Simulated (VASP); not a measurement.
## PbS: single point with PBE+D3(BJ)

PbS:

```xyz
2
Lattice="0.0000 2.9672 2.9672 2.9672 0.0000 2.9672 2.9672 2.9672 0.0000" Properties=species:S:1:pos:R:3 pbc="T T T"
Pb    0.0000    0.0000    0.0000
S     2.9672    2.9672    2.9672
```

| Property | Result |
| --- | --- |
| Program | VASP 6.6.1 |
| Task | single point |
| Functional | PBE |
| Dispersion | D3(BJ) |
| Potentials or basis | VASP PAW PBE potentials, release 64 (Pb_d, S) |
| Cutoff | 500 eV |
| k mesh | 10 × 10 × 10 |
| Occupations | gaussian, width 0.02 eV |
| Spin | no spin polarisation |
| Dipole correction | no |
| Further INCAR settings | ALGO = Normal; EDIFF = 1e-06; NBANDS = 17 |

```yaml
Pressure: -0.1 GPa
Band_gap_on_the_k_mesh: 0.37 eV
Dispersion_energy_per_atom: -0.347 eV
```

Levels at points of the mesh, in eV from the valence-band top:
```tsv
k point	band 8	band 9	band 10	band 11	band 12	band 13
(0.00, 0.00, 0.00)	-2.16	-2.16	-2.16	5.21	5.21	5.21
(0.50, 0.00, 0.00)	-1.77	-1.77	0.00	0.37	1.97	1.97
(0.50, 0.50, 0.00)	-5.18	-3.43	-3.43	3.87	5.57	5.68
```

Run time: 24 s on 1 thread of Intel(R) Xeon(R) Processor (Emerald Rapids), on a shared host, peak memory 0.2 GiB.

Caveat: spin-orbit coupling is left out, which moves the levels of the heavy elements. A k mesh can miss the band edges.
